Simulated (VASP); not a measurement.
# ZnIr2O4: single point with LDA

ZnIr2O4:

```
CELL_PARAMETERS angstrom
0.00000 4.31779 4.31779
4.31779 0.00000 4.31779
4.31779 4.31779 0.00000
ATOMIC_POSITIONS crystal
Zn 0.75000 0.75000 0.75000
Zn 0.50000 0.50000 0.50000
Ir 0.12500 0.12500 0.62500
Ir 0.12500 0.62500 0.12500
Ir 0.62500 0.12500 0.12500
Ir 0.12500 0.12500 0.12500
O 0.36465 0.36465 0.90606
O 0.36465 0.90606 0.36465
O 0.90606 0.36465 0.36465
O 0.36465 0.36465 0.36465
O 0.88535 0.88535 0.34394
O 0.88535 0.34394 0.88535
O 0.34394 0.88535 0.88535
O 0.88535 0.88535 0.88535
```

| Quantity | Value |
| --- | --- |
| Program | VASP 6.6.1 |
| Task | single point |
| Functional | LDA |
| Potentials or basis | VASP PAW LDA potentials, release 64 (Zn, Ir, O) |
| Cutoff | 520 eV |
| k mesh | 6 × 6 × 6 |
| Occupations | gaussian, width 0.01 eV |
| Spin | no spin polarisation |

```yaml
Pressure: -6.9 GPa
Largest_force: 0.329 eV/Å
Band_gap_on_the_k_mesh: 0.57 eV (least direct gap 0.61 eV)
```

Forces on the atoms (eV/Å):
```
Zn   0.000  0.000  0.000
Zn   0.000  0.000  0.000
Ir   0.000  0.000  0.000
Ir   0.000  0.000  0.000
Ir   0.000  0.000  0.000
Ir   0.000  0.000  0.000
O    0.190  0.190 -0.190
O    0.190 -0.190  0.190
O   -0.190  0.190  0.190
O   -0.190 -0.190 -0.190
O   -0.190 -0.190  0.190
O   -0.190  0.190 -0.190
O    0.190 -0.190 -0.190
O    0.190  0.190  0.190
```

Levels at points of the mesh, in eV from the valence-band top:
```tsv
k point	band 51	band 52	band 53	band 54	band 55	band 56	band 57	band 58
(0.00, 0.00, 0.00)	-0.10	-0.04	-0.04	-0.04	0.57	2.63	2.63	2.63
(0.50, 0.00, 0.00)	-0.44	-0.11	-0.07	-0.07	1.99	2.31	2.31	2.38
(0.50, 0.50, 0.00)	-0.12	-0.12	0.00	0.00	0.75	0.75	1.91	1.91
```

It took 3.2 min on 1 thread of Intel(R) Xeon(R) Platinum 8559C (Emerald Rapids) (shared host), peak memory 0.34 GiB.

Caveat: the cell stands under tension; spin-orbit coupling is left out, which moves the levels of the heavy elements. A k mesh can miss the band edges.
